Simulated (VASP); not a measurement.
Be:

```xyz
1
Lattice="1.7227 0.0000 0.0000 0.0000 1.7227 0.0000 0.0000 0.0000 1.9323" Properties=species:S:1:pos:R:3 pbc="T T T"
Be    0.0000    0.0000    0.0000
```

The cell was generated, and may not be a known phase.

| Property | Result |
| --- | --- |
| Program | VASP 6.6.1 |
| Task | relaxation of cell and atoms |
| Functional | PBE |
| Potentials or basis | VASP PAW PBE potentials, release 64 (Be) |
| Cutoff | 600 eV |
| k mesh | 10 × 10 × 8 |
| Occupations | gaussian, width 0.1 eV |
| Spin | no spin polarisation |

At the start: pressure 113.6 GPa; volume 5.73 Å³/atom.

Task: Where does the relaxation end?

Result: Over 12 steps the energy falls by 1113.9 meV/atom and the volume is 10.75 Å³/atom (+87.5 %); space group P4/mmm (No. 123, to 0.1 Å) before and after.

Step by step:
| step | energy change (eV) | largest force (eV/Å) | pressure (GPa) | volume (Å³) |
| --- | --- | --- | --- | --- |
| 1 | 0.0000 | 0.0000 | 113.58 | 5.73 |
| 2 | -1.0459 | 0.0000 | 4.14 | 9.81 |
| 3 | -1.0401 | 0.0000 | -4.53 | 11.04 |
| 4 | -1.0517 | 0.0000 | 0.14 | 10.31 |
| 5 | -1.0514 | 0.0000 | 0.96 | 10.20 |
| 6 | -1.0585 | 0.0000 | 0.59 | 10.24 |
| 7 | -1.0876 | 0.0000 | 0.74 | 10.35 |
| 8 | -1.1021 | 0.0000 | 4.18 | 10.48 |
| 9 | -1.1118 | 0.0000 | 2.26 | 10.44 |
| 10 | -1.1120 | 0.0000 | 2.01 | 10.44 |
| 11 | -1.1133 | 0.0000 | -1.13 | 10.93 |
| 12 | -1.1139 | 0.0000 | -0.06 | 10.75 |

Final structure:
```
CELL_PARAMETERS angstrom
2.02763 0.00000 0.00000
0.00000 2.02763 0.00000
0.00000 0.00000 2.61484
ATOMIC_POSITIONS crystal
Be 0.00000 0.00000 0.00000
```

Caveat: the k points lie up to 0.31 Å⁻¹ apart in the final cell, too coarse for converged energies and pressures of a metal; the volume moved by over 15 % at a fixed basis, so the end points are rough.

The PBE cell relaxation behind this took 11 s on one MPI rank of AMD EPYC 7R13 (Zen 3). Launch command: `mpirun -np 1 vasp_std > vasp.out`. The host was shared with other jobs.
